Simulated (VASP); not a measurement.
# ZrO2 (P4_2/nmc) in VASP: elastic constants with PBEsol

Aim: the elastic constants of ZrO2 with PBEsol.

Program: VASP 6.6.1. These are calculated values, not measurements. Logs are shortened: lines on timing, memory, paths and dates and some standing lists are left out, and cuts for length are marked.

## Step 1: The cell of the first run

It takes space group P4_2/nmc (No. 137, tetragonal). Conventional cell: a = 3.584 Å, b = 3.584 Å, c = 5.177 Å, α = 90.00°, β = 90.00°, γ = 90.00°. Zr (site symmetry -4m2) has 8 O at 2.07 to 2.37 Å within 2.7 Å. O (site symmetry 2mm) has 4 Zr at 2.07 to 2.37 Å and 6 O at 2.58 to 2.59 Å within 2.7 Å.

## Step 2: Elastic constants, PBEsol

INCAR reads:

```
SYSTEM = ZrO2
  PREC = Accurate
  ENCUT = 600
  EDIFF = 1E-8
  ISMEAR = 0
  SIGMA = 0.01
  LREAL = .FALSE.
  LASPH = .TRUE.
  NELM = 120
  ALGO = Normal
  ISIF = 3
  LWAVE = .FALSE.
  LCHARG = .TRUE.
  GGA = PS
  NBANDS = 33
  IBRION = 6
  NFREE = 2
  POTIM = 0.015
  NSW = 1
  GGA_COMPAT = .FALSE.
```

KPOINTS reads:

```
regular mesh
0
G
  6 6 4
  0 0 0
```

POSCAR reads:

```
ZrO2
1.0
    3.5844725284      0.0000000000      0.0000000000
    0.0000000000      3.5844725284      0.0000000000
    0.0000000000      0.0000000000      5.1771545253
Zr O
2 4
Direct
    0.0000000000      0.0000000000      0.0000000000
    0.5000000000      0.5000000000      0.5000000000
    0.0000000000      0.5000000000      0.2014768605
    0.0000000000      0.5000000000      0.7014768605
    0.5000000000      0.0000000000      0.2985231395
    0.5000000000      0.0000000000      0.7985231395
```

Potentials or basis: VASP PAW PBE potentials, release 64 (Zr_sv, O).

Started as:

```bash
> cat potpaw_PBE.64/Zr_sv/POTCAR potpaw_PBE.64/O/POTCAR > POTCAR
> mpirun -np 1 vasp_std > vasp.out
```

OUTCAR:

```text
SYSTEM = ZrO2
   PREC = Accurate
   ENCUT = 600
   EDIFF = 1E-8
   ISMEAR = 0
   LREAL = .FALSE.
   LASPH = .TRUE.
   NELM = 120
   ISIF = 3
   GGA = PS
   IBRION = 6
   NFREE = 2
   POTIM = 0.015
   NSW = 1

 ion  position               nearest neighbor table
   1  0.000  0.000  0.000-   3 2.07   6 2.07   3 2.07   6 2.07   5 2.37   4 2.37   5 2.37   4 2.37
                             2 3.62   2 3.62   2 3.62   2 3.62   2 3.62   2 3.62   2 3.62   2 3.62
   2  0.500  0.500  0.500-   4 2.07   5 2.07   5 2.07   4 2.07   3 2.37   6 2.37   3 2.37   6 2.37
                             1 3.62   1 3.62   1 3.62   1 3.62   1 3.62   1 3.62   1 3.62   1 3.62
   3  0.000  0.500  0.201-   1 2.07   1 2.07   2 2.37   2 2.37
   4  0.000  0.500  0.701-   2 2.07   2 2.07   1 2.37   1 2.37
   5  0.500  0.000  0.299-   2 2.07   2 2.07   1 2.37   1 2.37
   6  0.500  0.000  0.799-   1 2.07   1 2.07   2 2.37   2 2.37

  LATTYP: Found a simple tetragonal cell.
 ALAT       =     3.5844725284
 C/A-ratio  =     1.4443281359

  Lattice vectors:

 A1 = (   3.5844725284,   0.0000000000,   0.0000000000)
 A2 = (   0.0000000000,   3.5844725284,   0.0000000000)
 A3 = (   0.0000000000,   0.0000000000,   5.1771545253)

Analysis of symmetry for initial positions (statically):
=====================================================================
 Subroutine PRICEL returns:
 Original cell was already a primitive cell.

 Routine SETGRP: Setting up the symmetry group for a
 simple tetragonal supercell.

 Subroutine GETGRP returns: Found 16 space group operations
 (whereof  8 operations were pure point group operations)
 out of a pool of 16 trial point group operations.

The static configuration has the point symmetry D_2d.
 The point group associated with its full space group is D_4h.

[... 1257 lines left out ...]

  FORCE on cell =-STRESS in cart. coord.  units (eV):
  Direction    XX          YY          ZZ          XY          YZ          ZX
  --------------------------------------------------------------------------------------
  -------------------------------------------------------------------------------------
  Total        0.0881889      0.3175986      0.2117602      0.0000000      0.0000000      0.0000000
  in kB        2.1241376      7.6497544      5.1005051      0.0000000      0.0000000      0.0000000
  external PRESSURE =       4.9581324 kB  Pullay stress =       0.0000000 kB
[... 21 lines left out ...]
  FREE ENERGIE OF THE ION-ELECTRON SYSTEM (eV)
  ---------------------------------------------------
  free  energy   TOTEN  =       -59.9805900310 eV

  energy  without entropy=      -59.9805900310  energy(sigma->0) =      -59.98059003

 INTERNAL STRAIN TENSORS FROM STRAINED CELLS
 ============================================

 INTERNAL STRAIN TENSOR FOR ION    1 for displacements in x,y,z  (eV/Angst):
          X           Y           Z          XY          YZ          ZX
  --------------------------------------------------------------------------------
  x     0.00000     0.00000    -0.00000     0.00000     0.00000   -10.72380
  y     0.00000     0.00000     0.00000     0.00000    10.71625     0.00000
  z   -17.60066    17.60057    -0.00000     0.00002    -0.00041     0.00017

 INTERNAL STRAIN TENSORS FROM DISPLACED ATOMS
 ============================================

 INTERNAL STRAIN TENSOR FOR ION    1 for displacements in x,y,z  (eV/Angst):
          X           Y           Z          XY          YZ          ZX
  --------------------------------------------------------------------------------
  x     0.00000     0.00000     0.00000     0.00000     0.00000   -10.71520
  y     0.00000     0.00000     0.00000     0.00000    10.71520     0.00000
  z   -17.56292    17.56292     0.00000     0.00000     0.00000     0.00000

 INTERNAL STRAIN TENSOR FOR ION    6 for displacements in x,y,z  (eV/Angst):
          X           Y           Z          XY          YZ          ZX
  --------------------------------------------------------------------------------
  x     0.00000     0.00000     0.00000     0.00000     0.00000     8.90983
  y     0.00000     0.00000     0.00000     0.00000    -3.41336     0.00000
  z    11.17374    -3.96764     7.96366     0.00000     0.00000     0.00000

 Eigenvectors and eigenvalues of the dynamical matrix
 ----------------------------------------------------

   1 f  =   19.216072 THz   120.738140 2PiTHz  640.979162 cm-1    79.471252 meV
             X         Y         Z           dx          dy          dz
      0.000000  0.000000  0.000000    -0.000000    0.000000    0.000000
      1.792236  1.792236  2.588577     0.000000   -0.000000   -0.000000
      0.000000  1.792236  1.043077     0.000000   -0.000000    0.500000
      0.000000  1.792236  3.631654    -0.000000    0.000000   -0.500000
      1.792236  0.000000  1.545500    -0.000000    0.000000    0.500000
      1.792236  0.000000  4.134078     0.000000   -0.000000   -0.500000
[... 145 lines left out ...]
  18 f/i=    0.003821 THz     0.024006 2PiTHz    0.127442 cm-1     0.015801 meV
             X         Y         Z           dx          dy          dz
      0.000000  0.000000  0.000000    -0.561385   -0.233761   -0.000000
      1.792236  1.792236  2.588577    -0.561385   -0.233761   -0.000000
      0.000000  1.792236  1.043077    -0.235813   -0.097969   -0.000000
      0.000000  1.792236  3.631654    -0.235277   -0.098193   -0.000000
      1.792236  0.000000  1.545500    -0.235813   -0.097969   -0.000000
      1.792236  0.000000  4.134078    -0.235277   -0.098193   -0.000000

--------------------------------------------------------------------------------------------------------

 ELASTIC MODULI CONTR FROM IONIC RELAXATION (kBar)
 Direction    XX          YY          ZZ          XY          YZ          ZX
 --------------------------------------------------------------------------------
 XX        -756.1002    228.7304   -582.8112      0.0000     -0.0000     -0.0000
 YY         228.7304   -756.1002   -582.8112      0.0000     -0.0000      0.0000
 ZZ        -582.8112   -582.8112  -1288.1620      0.0000     -0.0000     -0.0000
 XY           0.0000      0.0000      0.0000      0.0000      0.0000      0.0000
 YZ          -0.0000     -0.0000     -0.0000      0.0000   -599.9793      0.0000
 ZX          -0.0000      0.0000     -0.0000      0.0000      0.0000   -599.9791
 --------------------------------------------------------------------------------

 TOTAL ELASTIC MODULI (kBar)
 Direction    XX          YY          ZZ          XY          YZ          ZX
 --------------------------------------------------------------------------------
 XX        3726.1113   2225.0950    653.4940      0.0000     -0.0000     -0.0000
 YY        2225.0950   3726.1113    653.4940      0.0000     -0.0000      0.0000
 ZZ         653.4940    653.4940   3111.6656      0.0000     -0.0000     -0.0000
 XY           0.0000      0.0000      0.0000   1685.2091      0.0000      0.0000
 YZ          -0.0000     -0.0000     -0.0000      0.0000    333.2515      0.0000
 ZX          -0.0000      0.0000     -0.0000      0.0000      0.0000    333.2517
 --------------------------------------------------------------------------------
```

Run time: 48 min. Hardware: 1 thread of Oxide Virtual Turin-like, shared host; peak memory 0.41 GiB.

Results:

```yaml
Voigt_bulk_modulus: 196 GPa
Highest_phonon_frequency_at_Γ_LO-TO_splitting_left_out: 641 cm⁻¹
```

Phonon frequencies in cm⁻¹ (negative: imaginary):
| q point | frequencies |
| --- | --- |
| (0.000, 0.000, 0.000) | 0 0 0 116 116 136 136 284 306 331 438 438 442 442 587 640 640 641 |

Elastic tensor in Voigt notation (GPa, in the Cartesian axes of the cell as first typed):
```
373 223  65   0   0   0
223 373  65   0   0   0
 65  65 311   0   0   0
  0   0   0  33   0   0
  0   0   0   0  33   0
  0   0   0   0   0 169
```

Clamped-ion elastic tensor (GPa):
```
448 200 124   0   0   0
200 448 124   0   0   0
124 124 440   0   0   0
  0   0   0  93   0   0
  0   0   0   0  93   0
  0   0   0   0   0 169
```

Caveat: the PAW data sets were made with another functional, which shifts forces and pressure a little.
